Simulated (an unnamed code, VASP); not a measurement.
# Mg2Ga2O3: VASP beside the unnamed code

```
CELL_PARAMETERS angstrom
3.15002 0.00000 0.00000
-1.57501 2.72800 0.00000
0.00000 0.00000 10.08338
ATOMIC_POSITIONS crystal
Mg 0.66667 0.33333 0.87903
Mg 0.33333 0.66667 0.12097
Ga 0.33333 0.66667 0.59329
Ga 0.66667 0.33333 0.40671
O 0.33333 0.66667 0.77298
O 0.66667 0.33333 0.22702
O 0.00000 0.00000 0.00000
```

Change from the starting cell: species swapped into the Mg2H2O3 type (P-3m1, No. 164).

Alike in both runs: functional PBE; k mesh 12 × 12 × 4; occupations gaussian, width 0.1 eV; no spin polarisation.

The unnamed code relaxed the structure, and its values are those at the end. VASP's run is a single point on that final structure, the one shown.

```csv
,VASP,unnamed code
version,VASP 6.6.1,unnamed code
potentials or method,"VASP PAW PBE potentials, release 64 (Mg, Ga_d, O)","scalar-relativistic, plane waves, PAW"
plane-wave cutoff (eV),520,420
valence electrons in the cell,48,64
```

```tsv
	VASP	unnamed code	unnamed code less VASP
gap on the k mesh at the Fermi level (eV)	none	none	-
pressure (GPa)	-0.3	0.0	+0.26
rms of the force components (eV/Å)	0.019	0.002	-0.0174
```

A gap of «none» marks a metal or a gap that the smearing closes. With one functional, cell and mesh, what is left measures potentials, basis and numerics. VASP's potentials hold 48 valence electrons a cell and the unnamed code's 64, so a difference there can come from the potentials and not from the codes.

How long it took:

|  | VASP | unnamed code |
| --- | --- | --- |
| wall time | not given | 74 s |
| run on | 1 core | 1 thread |
| processor | AMD EPYC 9R45 (Zen 5) | Intel Xeon 6975P-C (Granite Rapids) |
| launch command | `mpirun -np 1 vasp_std > vasp.out` | `dft run input.yaml --threads 1 --pin off --max-ram 2560MiB --backend cpu --events-out ev --progress --plain --runs-dir out` |

Each time is that of a single run on a host shared with other jobs, which can slow it. The unnamed code's time covers its whole relaxation, of 10 steps. The unnamed code was a development build.
